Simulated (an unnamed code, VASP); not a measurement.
# Te2Mo in VASP and in the unnamed code

```
Te Mo
1.0
     0.00000    3.57195    3.57195
     3.57195    0.00000    3.57195
     3.57195    3.57195    0.00000
Te Mo
2 1
Cartesian
  1.7860 1.7860 1.7860
  5.3579 5.3579 5.3579
  0.0000 0.0000 0.0000
```

Change from the starting cell: species swapped into the BaCl2 type (Fm-3m, No. 225).

Alike in both runs: task relaxation of cell and atoms; functional PBE; k mesh 4 × 4 × 4; occupations gaussian, width 0.1 eV; no spin polarisation.

```csv
,VASP,unnamed code
version,VASP 6.6.1,unnamed code
potentials or method,"VASP PAW PBE potentials, release 64 (Te, Mo_sv), cutoff 500 eV","scalar-relativistic, plane waves, PAW"
valence electrons in the cell,26,46
```

|  | VASP | unnamed code | unnamed code less VASP |
| --- | --- | --- | --- |
| gap on the k mesh at the Fermi level, each at its own relaxed structure (eV) | none | none | - |
| relaxed volume (Å³/atom) | 24.83 | 24.80 | -0.023 |
| relaxed cell length with the largest relative difference (Å) | 4.723 | 4.721 | -0.0015 |

A gap of «none» marks a metal or a gap that the smearing closes. VASP's potentials hold 26 valence electrons a cell and the unnamed code's 46, so a difference there can come from the potentials and not from the codes.

The k mesh is coarse, so the values compare programs but aren't converged. Spin-orbit coupling is off throughout. Noted on VASP's run: the volume moved by over 15 %.

Cost of the runs:

- unnamed code: 17 s of wall time on 1 thread of an AMD EPYC (Zen 3), started by `dft run input.yaml --threads 1 --pin off --max-ram 2560MiB --backend cpu --events-out ev --progress --plain --runs-dir out`.

Each time is that of a single run on a shared host, so it is rough. The unnamed code's time covers its whole relaxation, of 5 steps. The unnamed code was a development build.
